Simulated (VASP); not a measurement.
**RaSe: single point with LDA**

RaSe:

```xyz
2
Lattice="0.0000 3.7645 3.7645 3.7645 0.0000 3.7645 3.7645 3.7645 0.0000" Properties=species:S:1:pos:R:3 pbc="T T T"
Ra    0.0000    0.0000    0.0000
Se    1.8823    1.8823    1.8823
```

* Program: VASP 6.6.1
* Task: single point
* Functional: LDA
* Potentials or basis: VASP PAW LDA potentials, release 64 (Ra_sv, Se)
* Cutoff: 500 eV
* k mesh: 8 × 8 × 8
* Occupations: gaussian, width 0.05 eV
* Spin: no spin polarisation
* Dipole correction: no
* Further INCAR settings: ALGO = Normal; EDIFF = 1e-06; NBANDS = 15

```yaml
Pressure: -1.7 GPa
Band_gap_on_the_k_mesh: 1.71 eV (least direct gap 2.34 eV)
```

Levels at points of the mesh, in eV from the valence-band top:
| k point | band 4 | band 5 | band 6 | band 7 | band 8 | band 9 | band 10 | band 11 | band 12 | band 13 |
| --- | --- | --- | --- | --- | --- | --- | --- | --- | --- | --- |
| (0.00, 0.00, 0.00) | -10.17 | -10.17 | -0.63 | -0.63 | -0.63 | 1.71 | 4.85 | 4.85 | 6.26 | 6.26 |
| (0.50, 0.00, 0.00) | -10.21 | -9.33 | -0.75 | -0.39 | -0.39 | 3.88 | 4.31 | 4.89 | 4.89 | 6.05 |
| (0.50, 0.50, 0.00) | -10.27 | -9.12 | -1.21 | -0.01 | -0.01 | 3.08 | 4.07 | 5.98 | 5.98 | 6.16 |

Wall time 110 s on 1 thread of Intel Xeon 8259CL, with other jobs on the host, peak memory 0.23 GiB.

Caveat: spin-orbit coupling is left out, which moves the levels of the heavy elements. A k mesh can miss the band edges.
